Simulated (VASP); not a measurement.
# HBr (Cmc2_1) in VASP: notebook

Runs on HBr. Level: PBEsol. Tasks: single point.

Program: VASP 6.6.1. These are calculated values, not measurements. Logs are shortened: lines on timing, memory, paths and dates and some standing lists are left out, and cuts for length are marked.

## (1) The cell of the first run

It takes space group Cmc2_1 (No. 36, orthorhombic). Conventional cell: a = 6.273 Å, b = 5.576 Å, c = 5.895 Å, α = 90.00°, β = 90.00°, γ = 90.00°. H (site symmetry m) has 1 Br at 1.44 Å within 1.9 Å. Within 1.9 Å of Br (site symmetry m) lie 1 H at 1.44 Å.

## (2) Single point, PBEsol (strain +0.025 along x and y, +0.050 along z)

The input, INCAR:

```
PREC     = Accurate       # precision mode
ENCUT    = 500            # plane-wave cutoff, eV
EDIFF    = 1E-6           # SCF threshold, eV
ISMEAR   = 0              # smearing method
SIGMA    = 0.05           # smearing width, eV
LREAL    = False          # projectors in reciprocal space
LASPH    = True           # aspherical terms in the spheres
NELM     = 120            # most SCF steps
ALGO     = Normal         # electronic algorithm
ISIF     = 2              # what is computed and relaxed
LWAVE    = False          # write WAVECAR
LCHARG   = True           # write CHGCAR
GGA      = PS             # functional
LELF     = True           # ELF
LVHAR    = True         
NBANDS   = 16             # bands
GGA_COMPAT= False
```

The input, KPOINTS:

```
Automatic mesh
0
Gamma
  6 6 4
```

The input, POSCAR:

```
HBr
1.0
    3.1365000000     -2.7880000000      0.0000000000
    3.1365000000      2.7880000000      0.0000000000
    0.0000000000      0.0000000000      5.8947000000
H Br
2 2
Direct
    0.9250000000      0.0750000000      0.8210000000
    0.0750000000      0.9250000000      0.3210000000
    0.7500000000      0.2500000000      0.0000000000
    0.2500000000      0.7500000000      0.5000000000
```

Potentials or basis: VASP PAW PBE potentials, release 64 (H, Br).

Started as:

```sh
> cat potpaw_PBE.64/H/POTCAR potpaw_PBE.64/Br/POTCAR > POTCAR
> mpirun -np 1 vasp_std > vasp.out
```

OUTCAR:

```text
PREC = Accurate
   ENCUT = 500
   EDIFF = 1E-6
   ISMEAR = 0
   LREAL = False
   LASPH = True
   NELM = 120
   ISIF = 2
   GGA = PS

 ion  position               nearest neighbor table
   1  0.925  0.075  0.821-   3 1.44
   2  0.075  0.925  0.321-   4 1.44
   3  0.750  0.250  0.000-   1 1.44
   4  0.250  0.750  0.500-   2 1.44

  LATTYP: Found a base centered orthorhombic cell.
 ALAT       =     5.5760000000
 B/A-ratio  =     1.1250000000
 C/A-ratio  =     1.0571556671

  Lattice vectors:

 A1 = (  -3.1365000000,  -2.7880000000,   0.0000000000)
 A2 = (   3.1365000000,  -2.7880000000,   0.0000000000)
 A3 = (   0.0000000000,   0.0000000000,   5.8947000000)

Analysis of symmetry for initial positions (statically):
=====================================================================
 Subroutine PRICEL returns:
 Original cell was already a primitive cell.

 Routine SETGRP: Setting up the symmetry group for a
 base centered orthorhombic supercell.

 Subroutine GETGRP returns: Found  4 space group operations
 (whereof  2 operations were pure point group operations)
 out of a pool of  8 trial point group operations.

The static configuration has the point symmetry C_1h.
 The point group associated with its full space group is C_2v.

Analysis of symmetry for dynamics (positions and initial velocities):
=====================================================================
 Subroutine PRICEL returns:
 Original cell was already a primitive cell.

 Routine SETGRP: Setting up the symmetry group for a
 base centered orthorhombic supercell.

 Subroutine GETGRP returns: Found  4 space group operations
 (whereof  2 operations were pure point group operations)
 out of a pool of  8 trial point group operations.

The dynamic configuration has the point symmetry C_1h.
 The point group associated with its full space group is C_2v.

 Subroutine INISYM returns: Found  4 space group operations
 (whereof  2 operations are pure point group operations),
 and found     1 'primitive' translations

----------------------------------------------------------------------------------------

                                     Primitive cell

  volume of cell :     103.0931

  direct lattice vectors                    reciprocal lattice vectors
     3.136500000 -2.788000000  0.000000000     0.159413359 -0.179340029  0.000000000
     3.136500000  2.788000000  0.000000000     0.159413359  0.179340029  0.000000000
     0.000000000  0.000000000  5.894700000     0.000000000  0.000000000  0.169643917

  length of vectors
     4.196495711  4.196495711  5.894700000     0.239948880  0.239948880  0.169643917

  position of ions in fractional coordinates (direct lattice)
     0.925000000  0.075000000  0.821000000
     0.075000000  0.925000000  0.321000000
     0.750000000  0.250000000  0.000000000
     0.250000000  0.750000000  0.500000000

  ion indices of the primitive-cell ions
   primitive index   ion index
                 1           1
                 2           2
                 3           3
                 4           4

----------------------------------------------------------------------------------------

 KPOINTS: Automatic mesh

Automatic generation of k-mesh.
 Grid dimensions read from file:
 generate k-points for:    6    6    4

 Generating k-lattice:

  Cartesian coordinates                     Fractional coordinates (reciprocal lattice)
     0.026568893 -0.029890005  0.000000000     0.166666667  0.000000000  0.000000000
     0.026568893  0.029890005  0.000000000     0.000000000  0.166666667  0.000000000
     0.000000000  0.000000000  0.042410979     0.000000000  0.000000000  0.250000000

  Length of vectors
     0.039991480  0.039991480  0.042410979

  Shift w.r.t. Gamma in fractional coordinates (k-lattice)
     0.000000000  0.000000000  0.000000000

 Subroutine IBZKPT returns following result:
 ===========================================

 Found     39 irreducible k-points:

 Following reciprocal coordinates:
            Coordinates               Weight
  0.000000  0.000000  0.000000      1.000000
  0.166667  0.000000  0.000000      4.000000
  0.333333  0.000000  0.000000      4.000000
  0.500000  0.000000  0.000000      2.000000
  0.166667  0.166667  0.000000      2.000000
  0.333333  0.166667  0.000000      4.000000
[... 16 lines left out ...]
  0.333333  0.333333  0.250000      4.000000
  0.500000  0.333333  0.250000      8.000000
 [... further k-points ...]
   k-points           NKPTS =     39   k-points in BZ     NKDIM =     39   number of bands    NBANDS=     16
   number of dos      NEDOS =    301   number of ions     NIONS =      4
   total plane-waves  NPLWV =  49152
   dimension x,y,z NGX =    32 NGY =   32 NGZ =   48
   dimension x,y,z NGXF=    64 NGYF=   64 NGZF=   96
   ions per type =               2   2
   NGX,Y,Z   is equivalent  to a cutoff of  12.68, 12.68, 13.54 a.u.
   NGXF,Y,Z  is equivalent  to a cutoff of  25.35, 25.35, 27.07 a.u.
 SYSTEM =  unknown system
   PREC   = accura    normal or accurate (medium, high low for compatibility)
   ISTART =      0    job   : 0-new  1-cont  2-samecut
   ICHARG =      2    charge: 1-file 2-atom 10-const
   ISPIN  =      1    spin polarized calculation?
   LNONCOLLINEAR =      F non collinear calculations
   LSORBIT =      F    spin-orbit coupling
   LASPH  =      T    aspherical Exc in radial PAW
   ENCUT  =  500.0 eV  36.75 Ry    6.06 a.u.   7.65  7.65 10.75*2*pi/ulx,y,z
   NELM   =    120;   NELMIN=  2; NELMDL= -5     # of ELM steps
   EDIFF  = 0.1E-05   stopping-criterion for ELM
   LREAL  =      F    real-space projection
   EDIFFG = 0.1E-04   stopping-criterion for IOM
   NSW    =      0    number of steps for IOM
   IBRION =     -1    ionic relax: 0-MD 1-quasi-New 2-CG
   NFREE  =      0    steps in history (QN), initial steepest desc. (CG)
   ISIF   =      2    stress and relaxation
   ISYM   =      2    0-nonsym 1-usesym 2-fastsym
   POTIM  = 0.5000    time-step for ionic-motion
   TEBEG  =    0.0;   TEEND  =   0.0 temperature during run
   PSTRESS=    0.0 pullay stress
   NELECT =      16.0000    total number of electrons
   NUPDOWN=      -1.0000    fix difference up-down
   EMIN   =  10.00;   EMAX   =-10.00  energy-range for DOS
   EFERMI =   0.00;   METHOD = LEGACY
   ISMEAR =     0;   SIGMA  =   0.05  broadening in eV -4-tet -1-fermi 0-gaus
   EFERMI_NEDOS =   21; number of points for ismear=-14 and -15
   IALGO  =     38    algorithm
   IMIX   =      4    mixing-type and parameters
     AMIX     =   0.40;   BMIX     =  1.00
     AMIX_MAG =   1.60;   BMIX_MAG =  1.00
  volume/ion in A,a.u.               =      25.77       173.93
  Fermi-wavevector in a.u.,A,eV,Ry     =   0.879775  1.662534 10.530962  0.774004
  Thomas-Fermi vector in A             =   2.000045
   LORBIT       =      0    0 simple, 1 ext, 2 COOP (PROOUT), +10 PAW based schemes
   GGA     = PS    functional components
   LHFCALC =     F    Hartree Fock is set to
   AEXX    =    0.0000 exact exchange contribution
   IVDW    =     0    specifies the selected vdW correction
   LEPSILON=     F    determine dielectric tensor
   LRPA    =     F    only Hartree local field effects (RPA)
 non-spin polarized calculation
 Gauss-broadening in eV      SIGMA  =   0.05
  energy-cutoff  :      500.00
  volume of cell :      103.09
 maximum number of plane-waves:      2634
 NGX is ok and might be reduce to    32
   NGX = 15   NGY = 15   NGZ = 21

 number of electron      16.0000006 magnetization

 Free energy of the ion-electron system (eV)
  ---------------------------------------------------
  ext. energy  EPLUGINS =         0.00000000
  ---------------------------------------------------
  free energy    TOTEN  =       -11.17543111 eV

  energy without entropy =      -11.17543111  energy(sigma->0) =      -11.17543111

 E-fermi :  -2.3634     XC(G=0):  -6.8756

 val. band max:       -2.5856118584   @ k =   0.0000   0.0000   0.0000
 cond. band min:       1.8249411803   @ k =   0.0000   0.0000   0.0000
 fundamental gap:      4.4105530386
 Fermi energy:        -2.3634128791

 k-point     1 :       0.0000    0.0000    0.0000
  band No.  band energies     occupation
      1     -16.5612      2.00000
      2     -16.1585      2.00000
      3      -7.1534      2.00000
      4      -6.4434      2.00000
      5      -3.1703      2.00000
      6      -2.9962      2.00000
[... 8 lines left out ...]
     15       8.8929      0.00000
     16       9.0148      0.00000

 k-point     2 :       0.1667    0.0000    0.0000
  band No.  band energies     occupation
      1     -16.5241      2.00000
      2     -16.1642      2.00000
      3      -7.1167      2.00000
      4      -6.4852      2.00000
      5      -3.3379      2.00000
      6      -3.1855      2.00000
[... 8 lines left out ...]
     15       8.6601      0.00000
     16       8.8796      0.00000

 k-point     3 :       0.3333    0.0000    0.0000
  band No.  band energies     occupation
      1     -16.4366      2.00000
      2     -16.1884      2.00000
      3      -7.0451      2.00000
      4      -6.5727      2.00000
      5      -3.6984      2.00000
      6      -3.5381      2.00000
[... 8 lines left out ...]
     15       8.2034      0.00000
     16       8.5608      0.00000

 k-point     4 :       0.5000    0.0000    0.0000
  band No.  band energies     occupation
      1     -16.3777      2.00000
      2     -16.2154      2.00000
      3      -7.0117      2.00000
      4      -6.6171      2.00000
      5      -3.8571      2.00000
      6      -3.7068      2.00000
[... 8 lines left out ...]
     15       7.8831      0.00000
     16       8.3324      0.00000

 k-point     5 :       0.1667    0.1667    0.0000
  band No.  band energies     occupation
      1     -16.5057      2.00000
      2     -16.1514      2.00000
      3      -7.0785      2.00000
      4      -6.5561      2.00000
      5      -3.2209      2.00000
      6      -3.1460      2.00000
[... 8 lines left out ...]
     15       9.0380      0.00000
     16       9.3780      0.00000

 k-point     6 :       0.3333    0.1667    0.0000
  band No.  band energies     occupation
      1     -16.4348      2.00000
      2     -16.1587      2.00000
      3      -7.0060      2.00000
      4      -6.6538      2.00000
      5      -3.6525      2.00000
      6      -3.4214      2.00000
[... 8 lines left out ...]
     15       8.8721      0.00000
     16       9.0069      0.00000
[... 267 lines left out ...]
 k-point    21 :      -0.3333    0.1667    0.2500
  band No.  band energies     occupation
      1     -16.3624      2.00000
      2     -16.2299      2.00000
      3      -7.0200      2.00000
      4      -6.7018      2.00000
      5      -3.6227      2.00000
      6      -3.5368      2.00000
[... 8 lines left out ...]
     15       8.3233      0.00000
     16       8.9066      0.00000

 k-point    22 :      -0.1667    0.1667    0.2500
  band No.  band energies     occupation
      1     -16.4327      2.00000
      2     -16.2260      2.00000
      3      -7.0341      2.00000
      4      -6.6104      2.00000
      5      -3.4774      2.00000
      6      -3.2583      2.00000
[... 8 lines left out ...]
     15       8.7556      0.00000
     16       9.4054      0.00000

 k-point    23 :       0.3333    0.3333    0.2500
  band No.  band energies     occupation
      1     -16.3551      2.00000
      2     -16.1757      2.00000
      3      -6.8996      2.00000
      4      -6.7806      2.00000
      5      -3.8797      2.00000
      6      -3.4961      2.00000
[... 8 lines left out ...]
     15       8.9448      0.00000
     16       9.1567      0.00000

 k-point    24 :       0.5000    0.3333    0.2500
  band No.  band energies     occupation
      1     -16.3163      2.00000
      2     -16.1804      2.00000
      3      -6.9287      2.00000
      4      -6.7911      2.00000
      5      -3.9705      2.00000
      6      -3.5404      2.00000
[... 8 lines left out ...]
     15       9.1743      0.00000
     16       9.5627      0.00000

 [... further k-points ...]

------------------------ aborting loop because EDIFF is reached ----------------------------------------

  FORCE on cell =-STRESS in cart. coord.  units (eV):
  Direction    XX          YY          ZZ          XY          YZ          ZX
  --------------------------------------------------------------------------------------
  -------------------------------------------------------------------------------------
  Total       -0.0358955      0.0167713     -0.0627884      0.0000000      0.0000000      0.0000000
  in kB       -0.5578549      0.2606443     -0.9757991      0.0000000      0.0000000      0.0000000
  external PRESSURE =      -0.4243366 kB  Pullay stress =       0.0000000 kB

 VOLUME and BASIS-vectors are now :
 -----------------------------------------------------------------------------
  energy-cutoff  :      500.00
  volume of cell :      103.09
      direct lattice vectors                 reciprocal lattice vectors
     3.136500000 -2.788000000  0.000000000     0.159413359 -0.179340029  0.000000000
     3.136500000  2.788000000  0.000000000     0.159413359  0.179340029  0.000000000
     0.000000000  0.000000000  5.894700000     0.000000000  0.000000000  0.169643917

 POSITION                                       TOTAL-FORCE (eV/Angst)
 -----------------------------------------------------------------------------------
      3.13650     -2.36980      4.83955         0.000000     -0.285732     -0.287513
      3.13650      2.36980      1.89220         0.000000      0.285732     -0.287513
      3.13650     -1.39400      0.00000         0.000000      0.144594      0.287513
      3.13650      1.39400      2.94735         0.000000     -0.144594      0.287513
 -----------------------------------------------------------------------------------
    total drift:                               -0.000000     -0.000000      0.000195

  FREE ENERGIE OF THE ION-ELECTRON SYSTEM (eV)
  ---------------------------------------------------
  free  energy   TOTEN  =       -11.1754311092 eV

  energy  without entropy=      -11.1754311092  energy(sigma->0) =      -11.17543111
```

Run time: 50 s. Hardware: 1 thread of Intel Xeon 8481C, shared host; peak memory 0.23 GiB.

What came out:

| Item | Value |
| --- | --- |
| Free energy | -11.1754 eV |
| Pressure | 0.0 GPa |
| Largest force | 0.405 eV/Å |
| Band gap on the k mesh | 4.41 eV |

Forces in eV/Å, atoms in the order of the input:
```
H    0.000 -0.286 -0.288
H    0.000  0.286 -0.288
Br   0.000  0.145  0.288
Br   0.000 -0.145  0.288
```

Stress tensor (GPa, compression positive):
```
-0.06  0.00  0.00
 0.00  0.03  0.00
 0.00  0.00 -0.10
```

Caveat: the cell differs from its parent crystal (strain +0.025 along x and y, +0.050 along z); this functional lacks dispersion, which holds the molecules together, so the pressure and a relaxed volume are unreliable; the PAW data sets were made with another functional, which shifts forces and pressure a little.

## (3) Single point, PBEsol

This run uses another cell than the first one, of 22.14 Å³/atom.

The input, INCAR:

```
  ALGO = Normal
  EDIFF = 1E-6
  ENCUT = 500
  GGA = PS
  GGA_COMPAT = F
  ISIF = 2
  ISMEAR = 0
  LASPH = T
  LCHARG = F
  LREAL = F
  LWAVE = F
  NBANDS = 16
  NELM = 120
  PREC = Accurate
  SIGMA = 0.05
```

The input, KPOINTS:

```
k-points
0
Gamma
  6 6 4
```

Edit POSCAR of step 2 so:

```diff
@@ -2,4 +2,4 @@
 1.0
-    3.1365000000     -2.7880000000      0.0000000000
-    3.1365000000      2.7880000000      0.0000000000
+    2.9070000000     -2.5840000000      0.0000000000
+    2.9070000000      2.5840000000      0.0000000000
     0.0000000000      0.0000000000      5.8947000000
```

Potentials or basis: VASP PAW PBE potentials, release 64 (H, Br).

Started as:

```sh
> cat potpaw_PBE.64/H/POTCAR potpaw_PBE.64/Br/POTCAR > POTCAR
> mpirun -np 1 vasp_std > vasp.out
```

It took 37 s on 1 thread of AMD EPYC (Zen 3), shared host; peak memory 0.17 GiB.

The run converged. Its results:

```yaml
Free_energy: -11.0812 eV
Pressure: 2.8 GPa
Largest_force: 1.660 eV/Å
Band_gap_on_the_k_mesh: 4.43 eV
```

Forces in eV/Å, atoms in the order of the input:
```
H    0.000 -1.104 -1.240
H    0.000  1.104 -1.240
Br   0.000  1.053  1.240
Br   0.000 -1.053  1.240
```

Stress tensor (GPa, compression positive):
```
0.69 0.00 0.00
0.00 3.75 0.00
0.00 0.00 4.01
```

Levels at points of the mesh, in eV from the valence-band top:
| k point | band 4 | band 5 | band 6 | band 7 | band 8 | band 9 | band 10 | band 11 | band 12 | band 13 |
| --- | --- | --- | --- | --- | --- | --- | --- | --- | --- | --- |
| (0.00, 0.00, 0.00) | -4.06 | -0.72 | -0.55 | -0.47 | 0.00 | 4.43 | 6.21 | 6.83 | 8.16 | 9.58 |
| (0.50, 0.00, 0.00) | -4.40 | -1.86 | -1.63 | -0.49 | -0.39 | 6.64 | 6.75 | 8.37 | 8.65 | 9.14 |
| (0.50, 0.50, 0.00) | -4.68 | -2.21 | -1.28 | -1.06 | -1.04 | 5.12 | 5.16 | 6.52 | 7.36 | 11.47 |
| (0.00, 0.00, 0.50) | -4.58 | -0.95 | -0.95 | -0.24 | -0.24 | 6.62 | 6.62 | 7.62 | 7.62 | 9.13 |
| (0.50, 0.00, 0.50) | -4.86 | -1.42 | -1.42 | -0.34 | -0.34 | 5.47 | 5.47 | 8.60 | 8.60 | 10.59 |
| (0.50, 0.50, 0.50) | -4.69 | -1.69 | -1.69 | -1.36 | -1.36 | 6.23 | 6.23 | 7.99 | 7.99 | 9.38 |

Caveat: this functional lacks dispersion, which holds the molecules together, so the pressure and a relaxed volume are unreliable; the PAW data sets were made with another functional, which shifts forces and pressure a little.
